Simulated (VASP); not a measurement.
B2Ru3, 10 atoms in the cell. It takes space group Pm-3m (No. 221, cubic). The conventional cell has a = 5.627 Å, b = 5.627 Å, c = 5.627 Å, α = 90.00°, β = 90.00°, γ = 90.00°. B (site symmetry m-3m) has 6 B at 2.81 Å within 3.7 Å. B (site symmetry 4/mmm) has 2 B at 2.81 Å and 8 Ru at 3.01 Å within 3.7 Å. Ru (site symmetry 4mm) has 5 Ru at 2.16 to 2.45 Å and 4 B at 3.01 Å within 3.1 Å. The cell was generated, and may not be a known phase.

```yaml
Program: VASP 6.6.1
Task: single point
Functional: PBE
Potentials_or_basis: VASP PAW PBE potentials, release 64 (B, Ru_pv)
Cutoff: 500 eV
k_mesh: 3 × 3 × 3
Occupations: gaussian, width 0.2 eV
Spin: no spin polarisation
Dipole_correction: no
Further_INCAR_settings: ALGO = Normal; EDIFF = 1e-06; NBANDS = 59
```

Potentials or basis: VASP PAW PBE potentials, release 64 (B, Ru_pv).

Launch:

```console
$ cat potpaw_PBE.64/B/POTCAR potpaw_PBE.64/Ru_pv/POTCAR > POTCAR
$ mpirun -np 1 vasp_std > vasp.out
```

Hardware: 1 thread of Intel(R) Xeon(R) Processor (Emerald Rapids), with other jobs on the host.

Question: How long does it take, and how much memory?

Answer: Run time: 60 s on 1 thread of Intel(R) Xeon(R) Processor (Emerald Rapids) (shared host), peak memory 0.25 GiB. Counts: scf iterations 15, k points 4.
